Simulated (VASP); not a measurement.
# BaS: vibrations by perturbation theory with PBEsol

The system is BaS.

```
Ba S
1.0
     0.00000    3.16576    3.16576
     3.16576    0.00000    3.16576
     3.16576    3.16576    0.00000
Ba S
1 1
Direct
  0.00000 0.00000 0.00000
  0.50000 0.50000 0.50000
```

```yaml
Program: VASP 6.6.1
Task: vibrations by perturbation theory
Functional: PBEsol
Potentials_or_basis: VASP PAW PBE potentials, release 64 (Ba_sv, S)
Cutoff: 500 eV
k_mesh: 8 × 8 × 8
Occupations: gaussian, width 0.01 eV
Spin: no spin polarisation
Dipole_correction: no
Further_INCAR_settings: ALGO = Normal; EDIFF = 1e-08; NBANDS = 15; IBRION = 8; NSW = 1
```

| Item | Value |
| --- | --- |
| Electronic dielectric tensor (diagonal) | 5.12 |
| Born charges (mean of the diagonal) | Ba +2.63; S -2.63 e |
| Highest phonon frequency at Γ, LO-TO splitting left out | 152 cm⁻¹ |

Phonon frequencies in cm⁻¹ (negative: imaginary):
| q point | frequencies |
| --- | --- |
| (0.000, 0.000, 0.000) | 0 0 0 152 152 152 |

Electronic dielectric tensor:
```
5.12 0.00 0.00
0.00 5.12 0.00
0.00 0.00 5.12
```

Born effective charge tensors (e):
atom 1, Ba
```
2.63 0.00 0.00
0.00 2.63 0.00
0.00 0.00 2.63
```
atom 2, S
```
-2.63  0.00  0.00
 0.00 -2.63  0.00
 0.00  0.00 -2.63
```

Run time: 9.8 min on 1 thread of Intel(R) Xeon(R) Platinum 8259CL CPU @ 2.50GHz (Skylake/Cascade Lake), on a shared host, peak memory 0.35 GiB.
